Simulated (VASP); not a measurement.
# SiC (P6_3mc) in VASP: further runs

The runs below take SiC through relaxation of cell and atoms, single point, with PBE.

Program: VASP 6.6.1. These are calculated values, not measurements. Logs are shortened: lines on timing, memory, paths and dates and some standing lists are left out, and cuts for length are marked.

## Step 1: The cell of the first run

The structure is hexagonal, space group P6_3mc (No. 186). The conventional cell has a = 3.092 Å, b = 3.092 Å, c = 5.074 Å, α = 90.00°, β = 90.00°, γ = 120.00°. Si (site symmetry 3m) has 4 C at 1.89 to 1.91 Å within 2.5 Å. C (site symmetry 3m) has 4 Si at 1.89 to 1.91 Å within 2.5 Å.

## Step 2: Relaxation of cell and atoms, PBE

Input file INCAR:

```
SYSTEM = SiC
ALGO     = Normal         ! electronic algorithm
EDIFF    = 1E-7           ! SCF threshold, eV
EDIFFG   = -0.02          ! ionic threshold
ENCUT    = 600            ! plane-wave cutoff, eV
GGA      = PE             ! functional
GGA_COMPAT= .False.      
IBRION   = 2              ! ionic algorithm
ISIF     = 3              ! what is computed and relaxed
ISMEAR   = 0              ! smearing method
LASPH    = .True.         ! aspherical terms in the spheres
LCHARG   = .False.        ! write CHGCAR
LREAL    = .False.        ! projectors in reciprocal space
LWAVE    = .False.        ! write WAVECAR
NELM     = 120            ! most SCF steps
NELMIN   = 4            
NSW      = 70             ! ionic steps
PREC     = Accurate       ! precision mode
SIGMA    = 0.02           ! smearing width, eV
```

Input file KPOINTS:

```
k-points
0
Gamma
  12 12 6
  0 0 0
```

Input file POSCAR:

```
SiC
1.0
    3.0917664133      0.0000000000      0.0000000000
   -1.5458832067      2.6775482565      0.0000000000
    0.0000000000      0.0000000000      5.0740211678
Si C
2 2
Direct
    0.3333333333      0.6666666667      0.0045635294
    0.6666666667      0.3333333333      0.5045635294
    0.3333333333      0.6666666667      0.3804364706
    0.6666666667      0.3333333333      0.8804364706
```

Potentials or basis: VASP PAW PBE potentials, release 64 (Si, C).

Run with:

```bash
$ cat potpaw_PBE.64/Si/POTCAR potpaw_PBE.64/C/POTCAR > POTCAR
$ mpirun -np 1 vasp_std > vasp.out
```

OUTCAR:

```text
SYSTEM = SiC
   EDIFF = 1E-7
   EDIFFG = -0.02
   ENCUT = 600
   GGA = PE
   IBRION = 2
   ISIF = 3
   ISMEAR = 0
   LASPH = .True.
   LREAL = .False.
   NELM = 120
   NELMIN = 4
   NSW = 70
   PREC = Accurate

 ion  position               nearest neighbor table
   1  0.333  0.667  0.005-   4 1.89   4 1.89   4 1.89   3 1.91   2 3.10   2 3.10   2 3.10   2 3.10
                             2 3.10   2 3.10
   2  0.667  0.333  0.505-   3 1.89   3 1.89   3 1.89   4 1.91   1 3.10   1 3.10   1 3.10   1 3.10
                             1 3.10   1 3.10
   3  0.333  0.667  0.380-   2 1.89   2 1.89   2 1.89   1 1.91
   4  0.667  0.333  0.880-   1 1.89   1 1.89   1 1.89   2 1.91

  LATTYP: Found a hexagonal cell.
 ALAT       =     3.0917664133
 C/A-ratio  =     1.6411398824

  Lattice vectors:

 A1 = (   3.0917664133,   0.0000000000,   0.0000000000)
 A2 = (  -1.5458832067,   2.6775482565,   0.0000000000)
 A3 = (   0.0000000000,   0.0000000000,   5.0740211678)

Analysis of symmetry for initial positions (statically):
=====================================================================
 Subroutine PRICEL returns:
 Original cell was already a primitive cell.

 Routine SETGRP: Setting up the symmetry group for a
 hexagonal supercell.

 Subroutine GETGRP returns: Found 12 space group operations
 (whereof  6 operations were pure point group operations)
 out of a pool of 24 trial point group operations.

The static configuration has the point symmetry C_3v.
 The point group associated with its full space group is C_6v.

Analysis of symmetry for dynamics (positions and initial velocities):
=====================================================================
 Subroutine PRICEL returns:
 Original cell was already a primitive cell.

 Routine SETGRP: Setting up the symmetry group for a
 hexagonal supercell.

 Subroutine GETGRP returns: Found 12 space group operations
 (whereof  6 operations were pure point group operations)
 out of a pool of 24 trial point group operations.

The dynamic configuration has the point symmetry C_3v.
 The point group associated with its full space group is C_6v.

 Subroutine INISYM returns: Found 12 space group operations
 (whereof  6 operations are pure point group operations),
 and found     1 'primitive' translations

----------------------------------------------------------------------------------------

                                     Primitive cell

  volume of cell :      42.0045

  direct lattice vectors                    reciprocal lattice vectors
     3.091766413  0.000000000  0.000000000     0.323439700  0.186737998  0.000000000
    -1.545883207  2.677548257  0.000000000     0.000000000  0.373475995  0.000000000
     0.000000000  0.000000000  5.074021168     0.000000000  0.000000000  0.197082347

  length of vectors
     3.091766413  3.091766413  5.074021168     0.373475995  0.373475995  0.197082347

  position of ions in fractional coordinates (direct lattice)
     0.333333333  0.666666667  0.004563529
     0.666666667  0.333333333  0.504563529
     0.333333333  0.666666667  0.380436471
     0.666666667  0.333333333  0.880436471

  ion indices of the primitive-cell ions
   primitive index   ion index
                 1           1
                 2           2
                 3           3
                 4           4

----------------------------------------------------------------------------------------

 KPOINTS: k-points

Automatic generation of k-mesh.
 Grid dimensions read from file:
 generate k-points for:   12   12    6

 Generating k-lattice:

  Cartesian coordinates                     Fractional coordinates (reciprocal lattice)
     0.026953308  0.015561500  0.000000000     0.083333333 -0.000000000  0.000000000
     0.000000000  0.031123000  0.000000000     0.000000000  0.083333333  0.000000000
     0.000000000  0.000000000  0.032847058     0.000000000  0.000000000  0.166666667

  Length of vectors
     0.031123000  0.031123000  0.032847058

  Shift w.r.t. Gamma in fractional coordinates (k-lattice)
     0.000000000  0.000000000  0.000000000

 Subroutine IBZKPT returns following result:
 ===========================================

 Found     76 irreducible k-points:

 Following reciprocal coordinates:
            Coordinates               Weight
  0.000000  0.000000  0.000000      1.000000
  0.083333  0.000000  0.000000      6.000000
  0.166667  0.000000  0.000000      6.000000
  0.250000  0.000000  0.000000      6.000000
  0.333333  0.000000  0.000000      6.000000
  0.416667 -0.000000  0.000000      6.000000
[... 16 lines left out ...]
  0.250000  0.000000  0.166667     12.000000
  0.333333  0.000000  0.166667     12.000000
 [... further k-points ...]
   k-points           NKPTS =     76   k-points in BZ     NKDIM =     76   number of bands    NBANDS=     12
   number of dos      NEDOS =    301   number of ions     NIONS =      4
   total plane-waves  NPLWV =  32928
   dimension x,y,z NGX =    28 NGY =   28 NGZ =   42
   dimension x,y,z NGXF=    56 NGYF=   56 NGZF=   84
   ions per type =               2   2
   NGX,Y,Z   is equivalent  to a cutoff of  15.06, 15.06, 13.76 a.u.
   NGXF,Y,Z  is equivalent  to a cutoff of  30.11, 30.11, 27.52 a.u.
 SYSTEM =  SiC
   PREC   = accura    normal or accurate (medium, high low for compatibility)
   ISTART =      0    job   : 0-new  1-cont  2-samecut
   ICHARG =      2    charge: 1-file 2-atom 10-const
   ISPIN  =      1    spin polarized calculation?
   LNONCOLLINEAR =      F non collinear calculations
   LSORBIT =      F    spin-orbit coupling
   LASPH  =      T    aspherical Exc in radial PAW
   ENCUT  =  600.0 eV  44.10 Ry    6.64 a.u.   6.18  6.18 10.13*2*pi/ulx,y,z
   NELM   =    120;   NELMIN=  4; NELMDL= -5     # of ELM steps
   EDIFF  = 0.1E-06   stopping-criterion for ELM
   LREAL  =      F    real-space projection
   EDIFFG = -.2E-01   stopping-criterion for IOM
   NSW    =     70    number of steps for IOM
   IBRION =      2    ionic relax: 0-MD 1-quasi-New 2-CG
   NFREE  =      1    steps in history (QN), initial steepest desc. (CG)
   ISIF   =      3    stress and relaxation
   ISYM   =      2    0-nonsym 1-usesym 2-fastsym
   POTIM  = 0.5000    time-step for ionic-motion
   TEBEG  =    0.0;   TEEND  =   0.0 temperature during run
   PSTRESS=    0.0 pullay stress
   NELECT =      16.0000    total number of electrons
   NUPDOWN=      -1.0000    fix difference up-down
   EMIN   =  10.00;   EMAX   =-10.00  energy-range for DOS
   EFERMI =   0.00;   METHOD = LEGACY
   ISMEAR =     0;   SIGMA  =   0.02  broadening in eV -4-tet -1-fermi 0-gaus
   EFERMI_NEDOS =   21; number of points for ismear=-14 and -15
   IALGO  =     38    algorithm
   IMIX   =      4    mixing-type and parameters
     AMIX     =   0.40;   BMIX     =  1.00
     AMIX_MAG =   1.60;   BMIX_MAG =  1.00
  volume/ion in A,a.u.               =      10.50        70.87
  Fermi-wavevector in a.u.,A,eV,Ry     =   1.186723  2.242582 19.161245  1.408312
  Thomas-Fermi vector in A             =   2.322890
   LORBIT       =      0    0 simple, 1 ext, 2 COOP (PROOUT), +10 PAW based schemes
   GGA     = PE    functional components
   LHFCALC =     F    Hartree Fock is set to
   AEXX    =    0.0000 exact exchange contribution
   IVDW    =     0    specifies the selected vdW correction
   LEPSILON=     F    determine dielectric tensor
   LRPA    =     F    only Hartree local field effects (RPA)
 conjugate gradient relaxation of ions
 non-spin polarized calculation
 Gauss-broadening in eV      SIGMA  =   0.02
  energy-cutoff  :      600.00
  volume of cell :       42.00
 maximum number of plane-waves:      1420
 NGX is ok and might be reduce to    28

 number of electron      16.0000000 magnetization

 Free energy of the ion-electron system (eV)
  ---------------------------------------------------
  ext. energy  EPLUGINS =         0.00000000
  ---------------------------------------------------
  free energy    TOTEN  =       -30.11300107 eV

  energy without entropy =      -30.11300107  energy(sigma->0) =      -30.11300107

 E-fermi :   8.2108     XC(G=0): -11.2832

 val. band max:        8.0846302570   @ k =   0.0000   0.0000   0.0000
 cond. band min:      10.3896445826   @ k =   0.3333   0.3333   0.0000
 fundamental gap:      2.3050143256
 Fermi energy:         8.2108175792

 k-point     1 :       0.0000    0.0000    0.0000
  band No.  band energies     occupation
      1      -7.3613      2.00000
      2      -3.8521      2.00000
      3      -0.5232      2.00000
      4       6.7755      2.00000
      5       6.7755      2.00000
      6       7.9762      2.00000
      7       8.0846      2.00000
      8       8.0846      2.00000
      9      12.7605      0.00000
     10      14.1312      0.00000
     11      14.6611      0.00000
     12      14.6611      0.00000

 k-point     2 :       0.0833    0.0000    0.0000
  band No.  band energies     occupation
      1      -7.2422      2.00000
      2      -3.7504      2.00000
      3      -0.4141      2.00000
      4       6.0952      2.00000
      5       6.5677      2.00000
      6       7.6208      2.00000
      7       7.8985      2.00000
      8       8.0174      2.00000
      9      13.1758      0.00000
     10      14.1701      0.00000
     11      14.6375      0.00000
     12      14.9073      0.00000
[... 301 lines left out ...]
 k-point    23 :       0.2500    0.0000    0.1667
  band No.  band energies     occupation
      1      -6.1801      2.00000
      2      -3.4724      2.00000
      3       0.9645      2.00000
      4       3.2249      2.00000
      5       4.7446      2.00000
      6       5.6822      2.00000
      7       7.0431      2.00000
      8       7.3058      2.00000
      9      12.0210      0.00000
     10      13.5453      0.00000
     11      14.8635      0.00000
     12      15.9355      0.00000

 k-point    24 :       0.3333    0.0000    0.1667
  band No.  band energies     occupation
      1      -5.4109      2.00000
      2      -2.8949      2.00000
      3       0.8023      2.00000
      4       2.5091      2.00000
      5       3.3304      2.00000
      6       5.2630      2.00000
      7       6.4964      2.00000
      8       6.9867      2.00000
      9      11.4359      0.00000
     10      12.5433      0.00000
     11      14.8147      0.00000
     12      15.8869      0.00000

 [... further k-points ...]

------------------------ aborting loop because EDIFF is reached ----------------------------------------

  FORCE on cell =-STRESS in cart. coord.  units (eV):
  Direction    XX          YY          ZZ          XY          YZ          ZX
  --------------------------------------------------------------------------------------
  -------------------------------------------------------------------------------------
  Total       -0.0379105     -0.0379105     -0.0403489      0.0000000      0.0000000      0.0000000
  in kB       -1.4460183     -1.4460183     -1.5390259      0.0000000      0.0000000      0.0000000
  external PRESSURE =      -1.4770209 kB  Pullay stress =       0.0000000 kB

 VOLUME and BASIS-vectors are now :
 -----------------------------------------------------------------------------
  energy-cutoff  :      600.00
  volume of cell :       42.00
      direct lattice vectors                 reciprocal lattice vectors
     3.091766413  0.000000000  0.000000000     0.323439700  0.186737998  0.000000000
    -1.545883207  2.677548257  0.000000000     0.000000000  0.373475995  0.000000000
     0.000000000  0.000000000  5.074021168     0.000000000  0.000000000  0.197082347

 POSITION                                       TOTAL-FORCE (eV/Angst)
 -----------------------------------------------------------------------------------
     -0.00000      1.78503      0.02316        -0.000000      0.000000      0.003163
      1.54588      0.89252      2.56017         0.000000     -0.000000      0.003163
     -0.00000      1.78503      1.93034         0.000000      0.000000     -0.003163
      1.54588      0.89252      4.46735        -0.000000      0.000000     -0.003163
 -----------------------------------------------------------------------------------
    total drift:                               -0.000000      0.000000     -0.000095

  FREE ENERGIE OF THE ION-ELECTRON SYSTEM (eV)
  ---------------------------------------------------
  free  energy   TOTEN  =       -30.1130010739 eV

  energy  without entropy=      -30.1130010739  energy(sigma->0) =      -30.11300107

 reached required accuracy - stopping structural energy minimisation
```

Run time: 48 s. Hardware: 1 thread of Intel Xeon (Emerald Rapids), shared host; peak memory 0.19 GiB.

What came out:

```
Free energy                  : -30.1130 eV
Pressure after relaxing      : -0.1 GPa
Largest force after relaxing : 0.003 eV/Å
Band gap on the k mesh       : 2.31 eV (least direct gap 3.94 eV)
```

Forces on the atoms (eV/Å):
```
Si   0.000  0.000  0.003
Si   0.000  0.000  0.003
C    0.000  0.000 -0.003
C    0.000  0.000 -0.003
```

Final structure:
```
Si C
1.0
     3.09177    0.00000    0.00000
    -1.54588    2.67755    0.00000
     0.00000    0.00000    5.07402
Si C
2 2
Direct
  0.33333 0.66667 0.00456
  0.66667 0.33333 0.50456
  0.33333 0.66667 0.38044
  0.66667 0.33333 0.88044
```

Levels at points of the mesh, in eV from the valence-band top:
| k point | band 4 | band 5 | band 6 | band 7 | band 8 | band 9 | band 10 | band 11 | band 12 |
| --- | --- | --- | --- | --- | --- | --- | --- | --- | --- |
| (0.00, 0.00, 0.00) | -1.31 | -1.31 | -0.11 | 0.00 | 0.00 | 4.68 | 6.05 | 6.58 | 6.58 |
| (0.50, 0.00, 0.00) | -6.25 | -5.37 | -3.29 | -3.24 | -1.19 | 2.75 | 4.21 | 6.76 | 7.07 |
| (0.00, 0.00, 0.50) | -4.41 | -0.71 | -0.71 | -0.71 | -0.71 | 5.77 | 5.77 | 7.27 | 7.27 |
| (0.50, 0.00, 0.50) | -8.19 | -2.42 | -2.42 | -2.31 | -2.31 | 3.25 | 3.25 | 5.19 | 5.19 |

Caveat: the relaxation stopped at its first step, so nothing moved.

## Step 3: Single point, PBE

This run uses another cell than the first one, of 10.34 Å³/atom.

Input file INCAR:

```
SYSTEM = SiC
PREC = Accurate ; ENCUT = 600
EDIFF = 1E-6 ; ISMEAR = 0
SIGMA = 0.1 ; LREAL = .FALSE.
LASPH = .TRUE. ; NELM = 120
ALGO = Normal ; ISIF = 2
LWAVE = .FALSE. ; LCHARG = .TRUE.
GGA = PE ; LELF = .TRUE.
LVHAR = .TRUE. ; NBANDS = 16
GGA_COMPAT = .FALSE.
```

Input file KPOINTS:

```
regular mesh
0
G
  6 6 4
  0 0 0
```

Input file POSCAR:

```
SiC
1.0
    3.0759980000      0.0000000000      0.0000000000
   -1.5379990000      2.6638930000      0.0000000000
    0.0000000000      0.0000000000      5.0480000000
Si C
2 2
Direct
    0.3333330000      0.6666670000      0.0000000000
    0.6666670000      0.3333330000      0.5000000000
    0.3333330000      0.6666670000      0.3850000000
    0.6666670000      0.3333330000      0.8850000000
```

Potentials or basis: VASP PAW PBE potentials, release 64 (Si, C).

Run with:

```bash
$ cat potpaw_PBE.64/Si/POTCAR potpaw_PBE.64/C/POTCAR > POTCAR
$ mpirun -np 1 vasp_std > vasp.out
```

OUTCAR:

```text
SYSTEM = SiC
   PREC = Accurate
   ENCUT = 600
   EDIFF = 1E-6
   ISMEAR = 0
   LREAL = .FALSE.
   LASPH = .TRUE.
   NELM = 120
   ISIF = 2
   GGA = PE

 ion  position               nearest neighbor table
   1  0.333  0.667  0.000-   4 1.87   4 1.87   4 1.87   3 1.94   2 3.09   2 3.09   2 3.09   2 3.09
                             2 3.09   2 3.09
   2  0.667  0.333  0.500-   3 1.87   3 1.87   3 1.87   4 1.94   1 3.09   1 3.09   1 3.09   1 3.09
                             1 3.09   1 3.09
   3  0.333  0.667  0.385-   2 1.87   2 1.87   2 1.87   1 1.94
   4  0.667  0.333  0.885-   1 1.87   1 1.87   1 1.87   2 1.94

[... 598 lines left out ...]
  -------------------------------------------------------------------------------------
  Total        1.3321022      1.3321027      0.0472419      0.0000000      0.0000000      0.0000000
  in kB       51.5971770     51.5971999      1.8298521      0.0000000      0.0000000      0.0000000
  external PRESSURE =      35.0080763 kB  Pullay stress =       0.0000000 kB

 VOLUME and BASIS-vectors are now :
 -----------------------------------------------------------------------------
  energy-cutoff  :      600.00
  volume of cell :       41.36
      direct lattice vectors                 reciprocal lattice vectors
     3.075998000  0.000000000  0.000000000     0.325097741  0.187695226  0.000000000
    -1.537999000  2.663893000  0.000000000     0.000000000  0.375390453  0.000000000
     0.000000000  0.000000000  5.048000000     0.000000000  0.000000000  0.198098257

 POSITION                                       TOTAL-FORCE (eV/Angst)
 -----------------------------------------------------------------------------------
     -0.00000      1.77593      0.00000        -0.000000      0.000000      0.745085
      1.53800      0.88796      2.52400         0.000000      0.000000      0.745085
     -0.00000      1.77593      1.94348         0.000000     -0.000000     -0.745085
      1.53800      0.88796      4.46748        -0.000000     -0.000000     -0.745085
 -----------------------------------------------------------------------------------
    total drift:                               -0.000416      0.000240     -0.000160

  FREE ENERGIE OF THE ION-ELECTRON SYSTEM (eV)
  ---------------------------------------------------
  free  energy   TOTEN  =       -30.0604018679 eV

  energy  without entropy=      -30.0604018679  energy(sigma->0) =      -30.06040187
```

OSZICAR:

```text
N       E                     dE             d eps       ncg     rms          rms(c)
DAV:   1     0.309285422935E+02    0.30929E+02   -0.77405E+03   672   0.997E+02
DAV:   2    -0.309409162560E+02   -0.61869E+02   -0.55315E+02   944   0.170E+02
DAV:   3    -0.337882022668E+02   -0.28473E+01   -0.28295E+01   904   0.326E+01
DAV:   4    -0.338097819492E+02   -0.21580E-01   -0.21576E-01   784   0.347E+00
DAV:   5    -0.338099864156E+02   -0.20447E-03   -0.20446E-03   888   0.322E-01    0.125E+01
DAV:   6    -0.301512320664E+02    0.36588E+01   -0.65271E+00   848   0.157E+01    0.563E+00
DAV:   7    -0.300782486221E+02    0.72983E-01   -0.11166E+00   936   0.621E+00    0.248E+00
DAV:   8    -0.300615441479E+02    0.16704E-01   -0.47371E-02   744   0.140E+00    0.626E-01
DAV:   9    -0.300600503290E+02    0.14938E-02   -0.75673E-03   880   0.591E-01    0.123E-01
DAV:  10    -0.300603736082E+02   -0.32328E-03   -0.10256E-03   776   0.186E-01    0.580E-02
DAV:  11    -0.300604009521E+02   -0.27344E-04   -0.94232E-05   808   0.691E-02    0.135E-02
DAV:  12    -0.300604018679E+02   -0.91583E-06   -0.67545E-06   856   0.166E-02
   1 F= -.30060402E+02 E0= -.30060402E+02  d E =-.550466E-14
```

stdout:

```text
POSCAR found type information on POSCAR SiC
 POSCAR found :  2 types and       4 ions
 scaLAPACK will be used
 LDA part: xc-table for (Slater+PW92), standard interpolation
 POSCAR, INCAR and KPOINTS ok, starting setup
 FFT: planning ... GRIDC
 FFT: planning ... GRID_SOFT
 FFT: planning ... GRID
 WAVECAR not read
 entering main loop
```

Run time: 18 s. Hardware: 1 thread of Intel Xeon 8481C, shared host; peak memory 0.17 GiB.

What came out:

- Free energy: -30.0604 eV
- Pressure: 3.5 GPa
- Largest force: 0.745 eV/Å
- Band gap on the k mesh: 2.32 eV (least direct gap 4.07 eV)

Forces in eV/Å, atoms in the order of the input:
```
Si   0.000  0.000  0.745
Si   0.000  0.000  0.745
C    0.000  0.000 -0.745
C    0.000  0.000 -0.745
```

Stress tensor (GPa, compression positive):
```
5.16 0.00 0.00
0.00 5.16 0.00
0.00 0.00 0.18
```

Levels at points of the mesh, in eV from the valence-band top:
```tsv
k point	band 5	band 6	band 7	band 8	band 9	band 10	band 11	band 12
(0.00, 0.00, 0.00)	-1.56	-0.28	-0.28	0.00	4.62	6.02	6.50	6.50
(0.50, 0.00, 0.00)	-5.43	-3.54	-3.26	-1.49	2.59	4.19	6.74	7.20
(0.00, 0.00, 0.50)	-0.97	-0.97	-0.97	-0.97	5.71	5.71	7.17	7.17
(0.50, 0.00, 0.50)	-2.69	-2.69	-2.34	-2.34	3.16	3.16	4.99	4.99
```

Caveat: the cell stands under pressure. PBE gaps usually lie below the measured ones, often by a third to a half.
